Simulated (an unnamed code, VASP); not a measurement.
## Yb: VASP beside the unnamed code

```xyz
1
Lattice="0.0000 2.6097 2.6097 2.6097 0.0000 2.6097 2.6097 2.6097 0.0000" Properties=species:S:1:pos:R:3 pbc="T T T"
Yb    0.0000    0.0000    0.0000
```

Alike in both runs: task single point; functional r2SCAN; k mesh 10 × 10 × 10; occupations gaussian, width 1 eV; no spin polarisation.

```csv
,VASP,unnamed code
version,VASP 6.6.1,unnamed code
potentials or method,"VASP PAW PBE potentials, release 64 (Yb)","plane waves (500 eV) with PAW, scalar-relativistic"
plane-wave cutoff (eV),520,500
valence electrons in the cell,24,24
```

The unnamed code gave:

| Quantity | Value |
| --- | --- |
| pressure (GPa) | 0.1 |

Question: Which values does VASP return?

Answer: Pressure (GPa): 0.0.

VASP's potentials were made for PBE, not for r2SCAN.

Neither program's run includes spin-orbit coupling.

Time and hardware:

- unnamed code: 4.8 s of wall time on 2 threads of an Arm Neoverse V2, started by `dft run input.yaml --threads 2 --pin off --max-ram 5120MiB --backend cpu --events-out ev --progress --plain --runs-dir out`.

Each time is that of a single run on a shared host, so it is rough. A run may also have computed things that aren't shown. The unnamed code was a development build.
